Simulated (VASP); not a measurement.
# CdGeAs2 (I-42d) in VASP: a series of runs

CdGeAs2 is run at these levels: r2SCAN, PBEsol, LDA, PBE; tasks: single point.

Everything below comes from runs of VASP 6.6.1. Logs are shortened: lines on timing, memory, paths and dates and some standing lists are left out, and cuts for length are marked.

## Step 1: The cell of the first run

Symmetry: I-42d, No. 122, tetragonal system. The conventional cell has a = 5.978 Å, b = 5.978 Å, c = 11.329 Å, α = 90.00°, β = 90.00°, γ = 90.00°. Within 3.5 Å of Cd (site symmetry -4) lie 4 As at 2.65 Å. Within 3.2 Å of As (site symmetry 2) lie 2 Ge at 2.45 Å and 2 Cd at 2.65 Å. Within 3.2 Å of Ge (site symmetry -4) lie 4 As at 2.45 Å.

## Step 2: Single point, r2SCAN

File POSCAR:

```
CdGeAs2
1.0
   -2.9888745628      2.9888745628      5.6642966801
    2.9888745628     -2.9888745628      5.6642966801
    2.9888745628      2.9888745628     -5.6642966801
Cd As Ge
2 4 2
Direct
    0.5000000000      0.5000000000      0.0000000000
    0.2500000000      0.7500000000      0.5000000000
    0.0962175700      0.1250000000      0.4712175700
    0.3750000000      0.9037824300      0.0287824300
    0.6537824300      0.6250000000      0.5287824300
    0.8750000000      0.3462175700      0.9712175700
    0.7500000000      0.2500000000      0.5000000000
    0.0000000000      0.0000000000      0.0000000000
```

File INCAR.step1:

```
  PREC = Accurate
  ENCUT = 520
  ISMEAR = -1
  SIGMA = 0.05
  LREAL = False
  LASPH = True
  NELM = 60
  NBANDS = 46
  GGA = PE
  ALGO = Normal
  EDIFF = 1E-4
  LWAVE = True
  LCHARG = False
```

File INCAR.step2:

```
  PREC = Accurate
  ENCUT = 520
  EDIFF = 1E-6
  ISMEAR = -1
  SIGMA = 0.05
  LREAL = False
  LASPH = True
  NELM = 60
  ALGO = Normal
  ISIF = 2
  LWAVE = False
  LCHARG = False
  METAGGA = R2SCAN
  LMIXTAU = True
  NBANDS = 46
  ISTART = 1
```

File KPOINTS:

```
Automatic mesh
0
Gamma
  6 6 6
```

Potentials or basis: VASP PAW PBE potentials, release 64 (Cd, As, Ge_d).

Launch:

```console
$ cat potpaw_PBE.64/Cd/POTCAR potpaw_PBE.64/As/POTCAR potpaw_PBE.64/Ge_d/POTCAR > POTCAR
$ cp INCAR.step1 INCAR
$ mpirun -np 1 vasp_std > vasp.out
$ cp INCAR.step2 INCAR
$ mpirun -np 1 vasp_std > vasp.out
```

OUTCAR:

```text
PREC = Accurate
   ENCUT = 520
   EDIFF = 1E-6
   ISMEAR = -1
   LREAL = False
   LASPH = True
   NELM = 60
   ISIF = 2
   METAGGA = R2SCAN
   ISTART = 1

 ion  position               nearest neighbor table
   1  0.500  0.500  0.000-   5 2.65   4 2.65   6 2.65   3 2.65
   2  0.250  0.750  0.500-   4 2.65   3 2.65   5 2.65   6 2.65
   3  0.096  0.125  0.471-   7 2.45   8 2.45   1 2.65   2 2.65
   4  0.375  0.904  0.029-   7 2.45   8 2.45   1 2.65   2 2.65
   5  0.654  0.625  0.529-   8 2.45   7 2.45   2 2.65   1 2.65
   6  0.875  0.346  0.971-   7 2.45   8 2.45   2 2.65   1 2.65
   7  0.750  0.250  0.500-   4 2.45   3 2.45   5 2.45   6 2.45
   8  0.000  0.000  0.000-   5 2.45   4 2.45   3 2.45   6 2.45

  LATTYP: Found a body centered tetragonal cell.
 ALAT       =     5.9777491256
 C/A-ratio  =     1.8951269319

  Lattice vectors:

 A1 = (  -2.9888745628,   2.9888745628,   5.6642966801)
 A2 = (   2.9888745628,  -2.9888745628,   5.6642966801)
 A3 = (   2.9888745628,   2.9888745628,  -5.6642966801)

Analysis of symmetry for initial positions (statically):
=====================================================================
 Subroutine PRICEL returns:
 Original cell was already a primitive cell.

 Routine SETGRP: Setting up the symmetry group for a
 body centered tetragonal supercell.

 Subroutine GETGRP returns: Found  8 space group operations
 (whereof  4 operations were pure point group operations)
 out of a pool of 16 trial point group operations.

The static configuration has the point symmetry S_4 .
 The point group associated with its full space group is D_2d.

Analysis of symmetry for dynamics (positions and initial velocities):
=====================================================================
 Subroutine PRICEL returns:
 Original cell was already a primitive cell.

 Routine SETGRP: Setting up the symmetry group for a
 body centered tetragonal supercell.

 Subroutine GETGRP returns: Found  8 space group operations
 (whereof  4 operations were pure point group operations)
 out of a pool of 16 trial point group operations.

The dynamic configuration has the point symmetry S_4 .
 The point group associated with its full space group is D_2d.

 Subroutine INISYM returns: Found  8 space group operations
 (whereof  4 operations are pure point group operations),
 and found     1 'primitive' translations

----------------------------------------------------------------------------------------

                                     Primitive cell

  volume of cell :     202.4051

  direct lattice vectors                    reciprocal lattice vectors
    -2.988874563  2.988874563  5.664296680     0.000000000  0.167287047  0.088272212
     2.988874563 -2.988874563  5.664296680     0.167287047  0.000000000  0.088272212
     2.988874563  2.988874563 -5.664296680     0.167287047  0.167287047  0.000000000

  length of vectors
     7.067602082  7.067602082  7.067602082     0.189147931  0.189147931  0.236579611

  position of ions in fractional coordinates (direct lattice)
     0.500000000  0.500000000  0.000000000
     0.250000000  0.750000000  0.500000000
     0.096217570  0.125000000  0.471217570
     0.375000000  0.903782430  0.028782430
     0.653782430  0.625000000  0.528782430
     0.875000000  0.346217570  0.971217570
     0.750000000  0.250000000  0.500000000
     0.000000000  0.000000000  0.000000000

  ion indices of the primitive-cell ions
   primitive index   ion index
                 1           1
                 2           2
                 3           3
                 4           4
                 5           5
                 6           6
                 7           7
                 8           8

----------------------------------------------------------------------------------------

 KPOINTS: Automatic mesh

Automatic generation of k-mesh.
 Grid dimensions read from file:
 generate k-points for:    6    6    6

 Generating k-lattice:

  Cartesian coordinates                     Fractional coordinates (reciprocal lattice)
     0.000000000  0.027881175  0.014712035     0.166666667  0.000000000  0.000000000
     0.027881175  0.000000000  0.014712035     0.000000000  0.166666667  0.000000000
     0.027881175  0.027881175  0.000000000     0.000000000  0.000000000  0.166666667

  Length of vectors
     0.031524655  0.031524655  0.039429935

  Shift w.r.t. Gamma in fractional coordinates (k-lattice)
     0.000000000  0.000000000  0.000000000

 Subroutine IBZKPT returns following result:
 ===========================================

 Found     30 irreducible k-points:

 Following reciprocal coordinates:
            Coordinates               Weight
  0.000000  0.000000  0.000000      1.000000
  0.166667 -0.000000  0.000000      8.000000
  0.333333 -0.000000  0.000000      8.000000
  0.500000 -0.000000  0.000000      4.000000
  0.166667  0.166667  0.000000      8.000000
  0.333333  0.166667  0.000000     16.000000
[... 16 lines left out ...]
[... 27 lines left out ...]
   ISIF   =      2    stress and relaxation
   ISYM   =      2    0-nonsym 1-usesym 2-fastsym
   POTIM  = 0.5000    time-step for ionic-motion
   TEBEG  =    0.0;   TEEND  =   0.0 temperature during run
   PSTRESS=    0.0 pullay stress
   NELECT =      72.0000    total number of electrons
   NUPDOWN=      -1.0000    fix difference up-down
   EMIN   =  10.00;   EMAX   =-10.00  energy-range for DOS
   EFERMI =   0.00;   METHOD = LEGACY
   ISMEAR =    -1;   SIGMA  =   0.05  broadening in eV -4-tet -1-fermi 0-gaus
   EFERMI_NEDOS =   21; number of points for ismear=-14 and -15
   IALGO  =     38    algorithm
   IMIX   =      4    mixing-type and parameters
     AMIX     =   0.40;   BMIX     =  1.00
     AMIX_MAG =   1.60;   BMIX_MAG =  1.00
  volume/ion in A,a.u.               =      25.30       170.74
  Fermi-wavevector in a.u.,A,eV,Ry     =   1.159966  2.192018 18.306922  1.345521
  Thomas-Fermi vector in A             =   2.296553
   LORBIT       =      0    0 simple, 1 ext, 2 COOP (PROOUT), +10 PAW based schemes
   METAGGA = R2SCAN    functional components
   LHFCALC =     F    Hartree Fock is set to
   AEXX    =    0.0000 exact exchange contribution
   IVDW    =     0    specifies the selected vdW correction
   LEPSILON=     F    determine dielectric tensor
   LRPA    =     F    only Hartree local field effects (RPA)
 non-spin polarized calculation
  energy-cutoff  :      520.00
  volume of cell :      202.41
 maximum number of plane-waves:      5476
 NGX is ok and might be reduce to    54

 number of electron      72.0000010 magnetization

 Free energy of the ion-electron system (eV)
  ---------------------------------------------------
  ext. energy  EPLUGINS =         0.00000000
  ---------------------------------------------------
  free energy    TOTEN  =      -127.95918613 eV

  energy without entropy =     -127.95838584  energy(sigma->0) =     -127.95878598

 E-fermi :   2.8531     XC(G=0):  -9.9019

 val. band max:        2.8018524858   @ k =   0.0000   0.0000   0.0000
 cond. band min:       2.8851104019   @ k =   0.0000   0.0000   0.0000
 fundamental gap:      0.0832579161
 Fermi energy:         2.8530909579

 k-point     1 :       0.0000    0.0000    0.0000
  band No.  band energies     occupation
      1     -22.8674      2.00000
      2     -22.8670      2.00000
      3     -22.8670      2.00000
      4     -22.8630      2.00000
      5     -22.8594      2.00000
      6     -22.8594      2.00000
[... 38 lines left out ...]
     45       7.9313      0.00000
     46       7.9313      0.00000

 k-point     2 :       0.1667   -0.0000    0.0000
  band No.  band energies     occupation
      1     -22.8674      2.00000
      2     -22.8670      2.00000
      3     -22.8667      2.00000
      4     -22.8630      2.00000
      5     -22.8598      2.00000
      6     -22.8593      2.00000
[... 38 lines left out ...]
     45       7.8223      0.00000
     46       8.1596      0.00000

 k-point     3 :       0.3333   -0.0000    0.0000
  band No.  band energies     occupation
      1     -22.8675      2.00000
      2     -22.8670      2.00000
      3     -22.8660      2.00000
      4     -22.8628      2.00000
      5     -22.8608      2.00000
      6     -22.8591      2.00000
[... 1018 lines left out ...]
     45       7.8491      0.00000
     46       8.2896      0.00000

 k-point    24 :      -0.1667   -0.3333    0.1667
  band No.  band energies     occupation
      1     -22.8674      2.00000
      2     -22.8672      2.00000
      3     -22.8665      2.00000
      4     -22.8635      2.00000
      5     -22.8594      2.00000
      6     -22.8590      2.00000
[... 38 lines left out ...]
     45       7.4530      0.00000
     46       7.9681      0.00000

 [... further k-points ...]
[... 5 lines left out ...]
  --------------------------------------------------------------------------------------
  -------------------------------------------------------------------------------------
  Total        0.1352705      0.1352705     -0.0159114      0.0000000     -0.0000000      0.0000000
  in kB        1.0707605      1.0707605     -0.1259497      0.0000000     -0.0000000      0.0000000
  external PRESSURE =       0.6718571 kB  Pullay stress =       0.0000000 kB

 VOLUME and BASIS-vectors are now :
 -----------------------------------------------------------------------------
  energy-cutoff  :      520.00
  volume of cell :      202.41
      direct lattice vectors                 reciprocal lattice vectors
    -2.988874563  2.988874563  5.664296680     0.000000000  0.167287047  0.088272212
     2.988874563 -2.988874563  5.664296680     0.167287047  0.000000000  0.088272212
     2.988874563  2.988874563 -5.664296680     0.167287047  0.167287047  0.000000000

 POSITION                                       TOTAL-FORCE (eV/Angst)
 -----------------------------------------------------------------------------------
      0.00000      0.00000      5.66430         0.000000     -0.000000     -0.000000
      2.98887     -0.00000      2.83215         0.000000     -0.000000      0.000000
      1.49444      1.32238     -1.41607         0.000000      0.003800     -0.000000
      1.66649     -1.49444      7.08037        -0.003800     -0.000000     -0.000000
      1.49444      1.66649      4.24822         0.000000     -0.003800     -0.000000
      1.32238      4.48331      1.41607         0.003800     -0.000000     -0.000000
     -0.00000      2.98887      2.83215         0.000000     -0.000000     -0.000000
      0.00000      0.00000      0.00000         0.000000     -0.000000     -0.000000
 -----------------------------------------------------------------------------------
    total drift:                                0.000313      0.000313      0.000189

  FREE ENERGIE OF THE ION-ELECTRON SYSTEM (eV)
  ---------------------------------------------------
  free  energy   TOTEN  =      -127.9591861309 eV

  energy  without entropy=     -127.9583858359  energy(sigma->0) =     -127.95878598
```

Run time: 14 min. Hardware: 1 thread of Intel Xeon Platinum 8488C (Sapphire Rapids), shared host; peak memory 0.57 GiB.

What came out:

```yaml
Free_energy: -127.9592 eV
Pressure: 0.1 GPa
Largest_force: 0.004 eV/Å
Band_gap_on_the_k_mesh: 0.08 eV
```

Forces on the atoms (eV/Å):
```
Cd   0.000  0.000  0.000
Cd   0.000  0.000  0.000
As   0.000  0.004  0.000
As  -0.004  0.000  0.000
As   0.000 -0.004  0.000
As   0.004  0.000  0.000
Ge   0.000  0.000  0.000
Ge   0.000  0.000  0.000
```

Levels at points of the mesh, in eV from the valence-band top:
```
           k point  band 34  band 35  band 36  band 37  band 38  band 39
(0.00, 0.00, 0.00)    -0.22    -0.22     0.00     0.08     1.52     1.94
(0.50, 0.00, 0.00)    -1.63    -1.34    -0.74     1.95     2.21     2.87
(0.50, 0.50, 0.00)    -1.18    -0.67    -0.67     0.89     0.89     2.72
(0.50, 0.50, 0.50)    -1.98    -1.09    -1.09     1.57     1.57     1.84
```

Caveat: semilocal functionals underestimate gaps, and a narrow one can read as zero; the PAW data sets were made with another functional, which shifts forces and pressure a little.

## Step 3: Single point, PBEsol

This run uses another cell than the first one, of 24.97 Å³/atom.

File INCAR:

```
PREC = Accurate ; ENCUT = 520
EDIFF = 1E-6 ; ISMEAR = -1
SIGMA = 0.05 ; LREAL = False
LASPH = True ; NELM = 60
ALGO = Normal ; ISIF = 2
LWAVE = False ; LCHARG = True
GGA = PS ; LELF = True
LVHAR = True ; NBANDS = 46
```

KPOINTS is that of step 2.

File POSCAR:

```
CdGeAs2
1.0
   -2.9724767660      2.9724767660      5.6519392509
    2.9724767660     -2.9724767660      5.6519392509
    2.9724767660      2.9724767660     -5.6519392509
Cd As Ge
2 4 2
Direct
    0.5000000000      0.5000000000      0.0000000000
    0.2500000000      0.7500000000      0.5000000000
    0.0996315422      0.1250000000      0.4746315422
    0.3750000000      0.9003684578      0.0253684578
    0.6503684578      0.6250000000      0.5253684578
    0.8750000000      0.3496315422      0.9746315422
    0.7500000000      0.2500000000      0.5000000000
    0.0000000000      0.0000000000      0.0000000000
```

Potentials or basis: VASP PAW PBE potentials, release 64 (Cd, As, Ge_d).

Launch:

```console
$ cat potpaw_PBE.64/Cd/POTCAR potpaw_PBE.64/As/POTCAR potpaw_PBE.64/Ge_d/POTCAR > POTCAR
$ mpirun -np 1 vasp_std > vasp.out
```

Run time: 6.1 min. Hardware: 1 thread of AMD EPYC 7R13 (Zen 3), shared host; peak memory 0.52 GiB.

The run converged. Its results:

```
Free energy            : -33.1302 eV
Pressure               : 0.2 GPa
Largest force          : 0.006 eV/Å
Band gap on the k mesh : 0.20 eV (least direct gap 0.22 eV)
```

Forces on the atoms (eV/Å):
```
Cd   0.000  0.000  0.000
Cd   0.000  0.000  0.000
As   0.000 -0.006  0.000
As   0.006  0.000  0.000
As   0.000  0.006  0.000
As  -0.006  0.000  0.000
Ge   0.000  0.000  0.000
Ge   0.000  0.000  0.000
```

Levels at points of the mesh, in eV from the valence-band top:
```
           k point  band 32  band 33  band 34  band 35  band 36  band 37  band 38  band 39  band 40  band 41
(0.00, 0.00, 0.00)    -2.10    -2.10    -0.11    -0.01    -0.01     0.20     1.33     1.77     2.97     2.97
(0.50, 0.00, 0.00)    -2.53    -2.06    -1.46    -1.20    -0.60     1.89     2.11     2.71     3.48     3.95
(0.50, 0.50, 0.00)    -1.70    -1.00    -1.00    -0.49    -0.49     0.73     0.73     2.55     2.55     3.88
(0.50, 0.50, 0.50)    -2.22    -1.76    -1.76    -0.93    -0.93     1.41     1.41     1.63     1.63     2.69
```

Caveat: semilocal functionals underestimate gaps, and a narrow one can read as zero; the PAW data sets were made with another functional, which shifts forces and pressure a little.

## Step 4: Single point, LDA

File INCAR:

```
SYSTEM = CdGeAs2
PREC = Accurate
ENCUT = 520
EDIFF = 1E-6
ISMEAR = -1
SIGMA = 0.05
LREAL = .FALSE.
LASPH = .TRUE.
NELM = 60
ALGO = Normal
ISIF = 2
LWAVE = .FALSE.
LCHARG = .FALSE.
NBANDS = 46
```

File KPOINTS:

```
Automatic mesh
0
G
  6 6 6
  0 0 0
```

File POSCAR:

```
CdGeAs2
1.0
   -2.9888745628      2.9888745628      5.6642966801
    2.9888745628     -2.9888745628      5.6642966801
    2.9888745628      2.9888745628     -5.6642966801
Cd As Ge
2 4 2
Direct
    0.5000000000      0.5000000000      0.0000000000
    0.2500000000      0.7500000000      0.5000000000
    0.0962175700      0.1250000000      0.4712175700
    0.3750000000      0.9037824300      0.0287824300
    0.6537824300      0.6250000000      0.5287824300
    0.8750000000      0.3462175700      0.9712175700
    0.7500000000      0.2500000000      0.5000000000
    0.0000000000      0.0000000000      0.0000000000
```

Potentials or basis: VASP PAW LDA potentials, release 64 (Cd, As, Ge_d).

Launch:

```console
$ cat potpaw_LDA.64/Cd/POTCAR potpaw_LDA.64/As/POTCAR potpaw_LDA.64/Ge_d/POTCAR > POTCAR
$ mpirun -np 1 vasp_std > vasp.out
```

Run time: 14 min. Hardware: 1 thread of AMD EPYC, shared host; peak memory 0.43 GiB.

It converged, with:

```
Free energy            : -35.3303 eV
Pressure               : -2.3 GPa
Largest force          : 0.211 eV/Å
Band gap on the k mesh : 0.19 eV (least direct gap 0.22 eV)
```

Forces in eV/Å, atoms in the order of the input:
```
Cd   0.000  0.000  0.000
Cd   0.000  0.000  0.000
As   0.000  0.211  0.000
As  -0.211  0.000  0.000
As   0.000 -0.211  0.000
As   0.211  0.000  0.000
Ge   0.000  0.000  0.000
Ge   0.000  0.000  0.000
```

Stress tensor (GPa, compression positive):
```
-2.35  0.00  0.00
 0.00 -2.35  0.00
 0.00  0.00 -2.09
```

Levels at points of the mesh, in eV from the valence-band top:
| k point | band 34 | band 35 | band 36 | band 37 | band 38 | band 39 |
| --- | --- | --- | --- | --- | --- | --- |
| (0.00, 0.00, 0.00) | -0.27 | -0.02 | -0.02 | 0.19 | 1.35 | 1.76 |
| (0.50, 0.00, 0.00) | -1.43 | -1.14 | -0.56 | 1.82 | 2.07 | 2.71 |
| (0.50, 0.50, 0.00) | -0.97 | -0.47 | -0.47 | 0.68 | 0.68 | 2.47 |
| (0.50, 0.50, 0.50) | -1.74 | -0.88 | -0.88 | 1.44 | 1.44 | 1.66 |

Caveat: semilocal functionals underestimate gaps, and a narrow one can read as zero. A k mesh can miss the band edges.

## Step 5: Single point, PBE

File INCAR:

```
SYSTEM = CdGeAs2
PREC = Accurate
ENCUT = 520
EDIFF = 1E-6
ISMEAR = -1
SIGMA = 0.05
LREAL = .False.
LASPH = .True.
NELM = 60
ALGO = Normal
ISIF = 2
LWAVE = .False.
LCHARG = .False.
GGA = PE
NBANDS = 46
```

File KPOINTS:

```
regular mesh
0
Gamma
  6 6 6
  0 0 0
```

POSCAR is that of step 4.

Potentials or basis: VASP PAW PBE potentials, release 64 (Cd, As, Ge_d).

Launch:

```console
$ cat potpaw_PBE.64/Cd/POTCAR potpaw_PBE.64/As/POTCAR potpaw_PBE.64/Ge_d/POTCAR > POTCAR
$ mpirun -np 1 vasp_std > vasp.out
```

Wall time 15 min (1 thread of AMD EPYC, shared host); peak memory 0.51 GiB.

It converged, with:

| Property | Result |
| --- | --- |
| Free energy | -29.9018 eV |
| Pressure | 2.4 GPa |
| Largest force | 0.134 eV/Å |
| Band gap on the k mesh | 0.19 eV (least direct gap 0.21 eV) |

Forces in eV/Å, atoms in the order of the input:
```
Cd   0.000  0.000  0.000
Cd   0.000  0.000  0.000
As   0.000  0.134  0.000
As  -0.134  0.000  0.000
As   0.000 -0.134  0.000
As   0.134  0.000  0.000
Ge   0.000  0.000  0.000
Ge   0.000  0.000  0.000
```

Stress tensor (GPa, compression positive):
```
2.44 0.00 0.00
0.00 2.44 0.00
0.00 0.00 2.32
```

Levels at points of the mesh, in eV from the valence-band top:
```csv
k point,band 33,band 34,band 35,band 36,band 37,band 38,band 39,band 40
"(0.00, 0.00, 0.00)",-2.00,-0.10,-0.02,-0.02,0.19,1.46,1.86,3.01
"(0.50, 0.00, 0.00)",-1.98,-1.41,-1.12,-0.54,1.89,2.14,2.78,3.54
"(0.50, 0.50, 0.00)",-0.96,-0.96,-0.46,-0.46,0.79,0.79,2.57,2.57
"(0.50, 0.50, 0.50)",-1.73,-1.73,-0.87,-0.87,1.53,1.53,1.76,1.76
```

Caveat: semilocal functionals underestimate gaps, and a narrow one can read as zero.

## Step 6: Summary

```tsv
level	potentials or basis	cell	gap on the mesh (eV)	pressure (GPa)	largest force (eV/Å)
r2SCAN	VASP PAW PBE potentials, release 64 (Cd, As, Ge_d)	a = 7.068 Å, angles 130.0, 130.0, 73.5°, 8 atoms, atomic positions A	0.08	0.1	-
PBEsol	VASP PAW PBE potentials, release 64 (Cd, As, Ge_d)	a = 7.044 Å, angles 130.1, 130.1, 73.3°, 8 atoms, atomic positions B	0.20	0.2	0.01
LDA	VASP PAW LDA potentials, release 64 (Cd, As, Ge_d)	a = 7.068 Å, angles 130.0, 130.0, 73.5°, 8 atoms, atomic positions A	0.19	-2.3	0.21
PBE	VASP PAW PBE potentials, release 64 (Cd, As, Ge_d)	a = 7.068 Å, angles 130.0, 130.0, 73.5°, 8 atoms, atomic positions A	0.19	2.4	0.13
```

Alike in all rows: task single point; no spin polarisation; k mesh 6 × 6 × 6; cutoff (eV) 520; smearing fermi-dirac 0.05 eV.

Caveats: semilocal functionals underestimate gaps, and a narrow one can read as zero; the PAW data sets were made with another functional, which shifts forces and pressure a little (at least some runs).

Absolute energies hang on the potentials; compare differences alone.
